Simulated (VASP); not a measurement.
# MgSe (an interface model) in VASP: single point with PBEsol

Aim: the single point of MgSe (an interface model) with PBEsol.

Program: VASP 6.6.1. These are calculated values, not measurements. Logs are shortened: lines on timing, memory, paths and dates and some standing lists are left out, and cuts for length are marked.

### 1 The cell of the first run

The cell holds layers of an interface, 16 atoms: a = 4.198 Å, b = 4.198 Å, c = 27.421 Å, α = 90.00°, β = 90.00°, γ = 120.00°.

### 2 Single point, PBEsol

Contents of INCAR:

```
SYSTEM = MgSe
PREC = Accurate
ENCUT = 520
EDIFF = 1E-6
ISMEAR = 0
SIGMA = 0.03
LREAL = .False.
LASPH = .True.
NELM = 120
ALGO = Normal
ISIF = 2
LWAVE = .False.
LCHARG = .False.
GGA = PS
NBANDS = 46
GGA_COMPAT = .False.
```

Contents of KPOINTS:

```
Automatic mesh
0
Gamma
  9 9 1
  0 0 0
```

Contents of POSCAR:

```
MgSe
1.0
    4.1979968241      0.0000000000      0.0000000000
   -2.0989984619      3.6355719438      0.0000000000
    0.0000000000      0.0000000000     27.4212019260
Mg Se
8 8
Direct
    0.0000000000      0.0000000000      0.0000000000
    0.3333330000      0.6666670000      0.1249999909
    0.6666670000      0.3333330000      0.2499999818
    0.0000000000      0.0000000000      0.3749999727
    0.3333330000      0.6666670000      0.4999999636
    0.0000000000      0.0000000000      0.6249999909
    0.6666670000      0.3333330000      0.7499999818
    0.3333330000      0.6666670000      0.8749999727
    0.0000000000      0.0000000000      0.0937500114
    0.3333330000      0.6666670000      0.2187500023
    0.6666670000      0.3333330000      0.3437499932
    0.0000000000      0.0000000000      0.4687499841
    0.3333330000      0.6666670000      0.5937499750
    0.0000000000      0.0000000000      0.7187499659
    0.6666670000      0.3333330000      0.8437499568
    0.3333330000      0.6666670000      0.9687499477
```

Potentials or basis: VASP PAW PBE potentials, release 64 (Mg, Se).

Started as:

```bash
> cat potpaw_PBE.64/Mg/POTCAR potpaw_PBE.64/Se/POTCAR > POTCAR
> mpirun -np 1 vasp_std > vasp.out
```

OUTCAR:

```text
SYSTEM = MgSe
   PREC = Accurate
   ENCUT = 520
   EDIFF = 1E-6
   ISMEAR = 0
   LREAL = .False.
   LASPH = .True.
   NELM = 120
   ISIF = 2
   GGA = PS

 ion  position               nearest neighbor table
   1  0.000  0.000  0.000-  16 2.57   9 2.57  16 2.57  16 2.57
   2  0.333  0.667  0.125-   9 2.57  10 2.57   9 2.57   9 2.57
   3  0.667  0.333  0.250-  10 2.57  10 2.57  11 2.57  10 2.57
   4  0.000  0.000  0.375-  11 2.57  12 2.57  11 2.57  11 2.57
   5  0.333  0.667  0.500-  12 2.57  13 2.57  12 2.57  12 2.57
   6  0.000  0.000  0.625-  13 2.57  14 2.57  13 2.57  13 2.57
[... 8 lines left out ...]
  15  0.667  0.333  0.844-   8 2.57   8 2.57   7 2.57   8 2.57
  16  0.333  0.667  0.969-   1 2.57   8 2.57   1 2.57   1 2.57

  LATTYP: Found a hexagonal cell.
 ALAT       =     4.1979968241
 C/A-ratio  =     6.5319730040

  Lattice vectors:

 A1 = (   4.1979968241,   0.0000000000,   0.0000000000)
 A2 = (  -2.0989984619,   3.6355719438,   0.0000000000)
 A3 = (   0.0000000000,   0.0000000000,  27.4212019260)

Analysis of symmetry for initial positions (statically):
=====================================================================
 Subroutine PRICEL returns:
 Original cell was already a primitive cell.

 Routine SETGRP: Setting up the symmetry group for a
 hexagonal supercell.

 Subroutine GETGRP returns: Found 12 space group operations
 (whereof  6 operations were pure point group operations)
 out of a pool of 24 trial point group operations.

The static configuration has the point symmetry C_3v.
 The point group associated with its full space group is C_6v.

Analysis of symmetry for dynamics (positions and initial velocities):
=====================================================================
 Subroutine PRICEL returns:
 Original cell was already a primitive cell.

 Routine SETGRP: Setting up the symmetry group for a
 hexagonal supercell.

 Subroutine GETGRP returns: Found 12 space group operations
 (whereof  6 operations were pure point group operations)
 out of a pool of 24 trial point group operations.

The dynamic configuration has the point symmetry C_3v.
 The point group associated with its full space group is C_6v.

 Subroutine INISYM returns: Found 12 space group operations
 (whereof  6 operations are pure point group operations),
 and found     1 'primitive' translations

----------------------------------------------------------------------------------------

                                     Primitive cell

  volume of cell :     418.5057

  direct lattice vectors                    reciprocal lattice vectors
     4.197996824  0.000000000  0.000000000     0.238208851  0.137529946  0.000000000
    -2.098998462  3.635571944  0.000000000     0.000000000  0.275059885  0.000000000
     0.000000000  0.000000000 27.421201926     0.000000000  0.000000000  0.036468132

  length of vectors
     4.197996824  4.197996892 27.421201926     0.275059889  0.275059885  0.036468132

  position of ions in fractional coordinates (direct lattice)
     0.000000000  0.000000000  0.000000000
     0.333333000  0.666667000  0.124999991
     0.666667000  0.333333000  0.249999982
     0.000000000  0.000000000  0.374999973
     0.333333000  0.666667000  0.499999964
     0.000000000  0.000000000  0.624999991
[... 8 lines left out ...]
     0.666667000  0.333333000  0.843749957
     0.333333000  0.666667000  0.968749948

  ion indices of the primitive-cell ions
   primitive index   ion index
                 1           1
                 2           2
                 3           3
                 4           4
                 5           5
                 6           6
[... 8 lines left out ...]
                15          15
                16          16

----------------------------------------------------------------------------------------

 KPOINTS: Automatic mesh

Automatic generation of k-mesh.
 Grid dimensions read from file:
 generate k-points for:    9    9    1

 Generating k-lattice:

  Cartesian coordinates                     Fractional coordinates (reciprocal lattice)
     0.026467650  0.015281105  0.000000000     0.111111111 -0.000000000  0.000000000
     0.000000000  0.030562209  0.000000000     0.000000000  0.111111111  0.000000000
     0.000000000  0.000000000  0.036468132     0.000000000  0.000000000  1.000000000

  Length of vectors
     0.030562210  0.030562209  0.036468132

  Shift w.r.t. Gamma in fractional coordinates (k-lattice)
     0.000000000  0.000000000  0.000000000

 Subroutine IBZKPT returns following result:
 ===========================================

 Found     12 irreducible k-points:

 Following reciprocal coordinates:
            Coordinates               Weight
  0.000000  0.000000  0.000000      1.000000
  0.111111  0.000000  0.000000      6.000000
  0.222222  0.000000  0.000000      6.000000
  0.333333  0.000000  0.000000      6.000000
  0.444444  0.000000  0.000000      6.000000
  0.111111  0.111111  0.000000      6.000000
  0.222222  0.111111  0.000000     12.000000
  0.333333  0.111111  0.000000     12.000000
  0.444444  0.111111  0.000000      6.000000
  0.222222  0.222222  0.000000      6.000000
  0.333333  0.222222  0.000000     12.000000
  0.333333  0.333333  0.000000      2.000000
   k-points           NKPTS =     12   k-points in BZ     NKDIM =     12   number of bands    NBANDS=     46
   number of dos      NEDOS =    301   number of ions     NIONS =     16
   total plane-waves  NPLWV = 215040
   dimension x,y,z NGX =    32 NGY =   32 NGZ =  210
   dimension x,y,z NGXF=    64 NGYF=   64 NGZF=  420
   ions per type =               8   8
   NGX,Y,Z   is equivalent  to a cutoff of  12.67, 12.67, 12.73 a.u.
   NGXF,Y,Z  is equivalent  to a cutoff of  25.34, 25.34, 25.46 a.u.
 SYSTEM =  MgSe
   PREC   = accura    normal or accurate (medium, high low for compatibility)
   ISTART =      0    job   : 0-new  1-cont  2-samecut
   ICHARG =      2    charge: 1-file 2-atom 10-const
   ISPIN  =      1    spin polarized calculation?
   LNONCOLLINEAR =      F non collinear calculations
   LSORBIT =      F    spin-orbit coupling
   LASPH  =      T    aspherical Exc in radial PAW
   ENCUT  =  520.0 eV  38.22 Ry    6.18 a.u.   7.81  7.81 50.99*2*pi/ulx,y,z
   NELM   =    120;   NELMIN=  2; NELMDL= -5     # of ELM steps
   EDIFF  = 0.1E-05   stopping-criterion for ELM
   LREAL  =      F    real-space projection
   EDIFFG = 0.1E-04   stopping-criterion for IOM
   NSW    =      0    number of steps for IOM
   IBRION =     -1    ionic relax: 0-MD 1-quasi-New 2-CG
   NFREE  =      0    steps in history (QN), initial steepest desc. (CG)
   ISIF   =      2    stress and relaxation
   ISYM   =      2    0-nonsym 1-usesym 2-fastsym
   POTIM  = 0.5000    time-step for ionic-motion
   TEBEG  =    0.0;   TEEND  =   0.0 temperature during run
   PSTRESS=    0.0 pullay stress
   NELECT =      64.0000    total number of electrons
   NUPDOWN=      -1.0000    fix difference up-down
   EMIN   =  10.00;   EMAX   =-10.00  energy-range for DOS
   EFERMI =   0.00;   METHOD = LEGACY
   ISMEAR =     0;   SIGMA  =   0.03  broadening in eV -4-tet -1-fermi 0-gaus
   EFERMI_NEDOS =   21; number of points for ismear=-14 and -15
   IALGO  =     38    algorithm
   IMIX   =      4    mixing-type and parameters
     AMIX     =   0.40;   BMIX     =  1.00
     AMIX_MAG =   1.60;   BMIX_MAG =  1.00
  volume/ion in A,a.u.               =      26.16       176.51
  Fermi-wavevector in a.u.,A,eV,Ry     =   0.875456  1.654372 10.427823  0.766423
  Thomas-Fermi vector in A             =   1.995129
   LORBIT       =      0    0 simple, 1 ext, 2 COOP (PROOUT), +10 PAW based schemes
   GGA     = PS    functional components
   LHFCALC =     F    Hartree Fock is set to
   AEXX    =    0.0000 exact exchange contribution
   IVDW    =     0    specifies the selected vdW correction
   LEPSILON=     F    determine dielectric tensor
   LRPA    =     F    only Hartree local field effects (RPA)
 non-spin polarized calculation
 Gauss-broadening in eV      SIGMA  =   0.03
  energy-cutoff  :      520.00
  volume of cell :      418.51
 maximum number of plane-waves:     11299
 NGX is ok and might be reduce to    32
   NGX = 15   NGY = 15   NGZ =101

 number of electron      63.9999999 magnetization

 Free energy of the ion-electron system (eV)
  ---------------------------------------------------
  ext. energy  EPLUGINS =         0.00000000
  ---------------------------------------------------
  free energy    TOTEN  =       -64.06811626 eV

  energy without entropy =      -64.06811626  energy(sigma->0) =      -64.06811626

 E-fermi :   0.7978     XC(G=0):  -8.3714

 val. band max:        0.6177906426   @ k =   0.0000   0.0000   0.0000
 cond. band min:       3.1496142928   @ k =   0.0000   0.0000   0.0000
 fundamental gap:      2.5318236503
 Fermi energy:         0.7978057976

 k-point     1 :       0.0000    0.0000    0.0000
  band No.  band energies     occupation
      1     -11.0329      2.00000
      2     -10.9683      2.00000
      3     -10.9479      2.00000
      4     -10.7736      2.00000
      5     -10.7598      2.00000
      6     -10.5662      2.00000
[... 36 lines left out ...]
     43       7.4725      0.00000
     44       7.5122      0.00000

 k-point     2 :       0.1111    0.0000    0.0000
  band No.  band energies     occupation
      1     -10.9803      2.00000
      2     -10.9184      2.00000
      3     -10.8981      2.00000
      4     -10.7315      2.00000
      5     -10.7175      2.00000
      6     -10.5335      2.00000
[... 36 lines left out ...]
     43       7.0404      0.00000
     44       7.0629      0.00000

 k-point     3 :       0.2222    0.0000    0.0000
  band No.  band energies     occupation
      1     -10.8373      2.00000
      2     -10.7840      2.00000
      3     -10.7635      2.00000
      4     -10.6205      2.00000
      5     -10.6065      2.00000
      6     -10.4512      2.00000
[... 412 lines left out ...]
     43       6.6234      0.00000
     44       6.7816      0.00000

 k-point    12 :       0.3333    0.3333    0.0000
  band No.  band energies     occupation
      1     -10.3439      2.00000
      2     -10.3438      2.00000
      3     -10.3300      2.00000
      4     -10.3300      2.00000
      5     -10.3149      2.00000
      6     -10.3149      2.00000
[... 36 lines left out ...]
     43       6.9779      0.00000
     44       6.9779      0.00000
 [bands above 44 left out]

------------------------ aborting loop because EDIFF is reached ----------------------------------------

  FORCE on cell =-STRESS in cart. coord.  units (eV):
  Direction    XX          YY          ZZ          XY          YZ          ZX
  --------------------------------------------------------------------------------------
  -------------------------------------------------------------------------------------
  Total        0.0674241      0.0674241     -0.1121614     -0.0000000      0.0000000      0.0000000
  in kB        0.2581214      0.2581215     -0.4293909     -0.0000000      0.0000000      0.0000000
  external PRESSURE =       0.0289507 kB  Pullay stress =       0.0000000 kB

 VOLUME and BASIS-vectors are now :
 -----------------------------------------------------------------------------
  energy-cutoff  :      520.00
  volume of cell :      418.51
      direct lattice vectors                 reciprocal lattice vectors
     4.197996824  0.000000000  0.000000000     0.238208851  0.137529946  0.000000000
    -2.098998462  3.635571944  0.000000000     0.000000000  0.275059885  0.000000000
     0.000000000  0.000000000 27.421201926     0.000000000  0.000000000  0.036468132

 POSITION                                       TOTAL-FORCE (eV/Angst)
 -----------------------------------------------------------------------------------
      0.00000      0.00000      0.00000        -0.000000     -0.000000      0.019490
     -0.00000      2.42372      3.42765        -0.000000     -0.000000     -0.046348
      2.09900      1.21186      6.85530        -0.000000     -0.000000     -0.008222
      0.00000      0.00000     10.28295        -0.000000     -0.000000     -0.008558
     -0.00000      2.42372     13.71060        -0.000000     -0.000000      0.019490
      0.00000      0.00000     17.13825        -0.000000     -0.000000     -0.046348
[... 8 lines left out ...]
      2.09900      1.21186     23.13664        -0.000000      0.000000      0.008517
     -0.00000      2.42372     26.56429         0.000000      0.000000      0.002648
 -----------------------------------------------------------------------------------
    total drift:                                0.000855     -0.000494      0.001841

  FREE ENERGIE OF THE ION-ELECTRON SYSTEM (eV)
  ---------------------------------------------------
  free  energy   TOTEN  =       -64.0681162631 eV

  energy  without entropy=      -64.0681162631  energy(sigma->0) =      -64.06811626
```

Run time: 4.5 min. Hardware: 1 thread of Intel Xeon 8481C, shared host; peak memory 0.59 GiB.

What came out:

```yaml
Free_energy: -64.0681 eV
Pressure: 0.0 GPa
Largest_force: 0.046 eV/Å
Band_gap_on_the_k_mesh: 2.53 eV
```

Forces in eV/Å, atoms in the order of the input:
```
Mg   0.000  0.000  0.019
Mg   0.000  0.000 -0.046
Mg   0.000  0.000 -0.008
Mg   0.000  0.000 -0.009
Mg   0.000  0.000  0.019
Mg   0.000  0.000 -0.046
Mg   0.000  0.000 -0.008
Mg   0.000  0.000 -0.009
Se   0.000  0.000  0.025
Se   0.000  0.000  0.008
Se   0.000  0.000  0.009
Se   0.000  0.000  0.003
Se   0.000  0.000  0.025
Se   0.000  0.000  0.008
Se   0.000  0.000  0.009
Se   0.000  0.000  0.003
```

Caveat: the PAW data sets were made with another functional, which shifts forces and pressure a little.
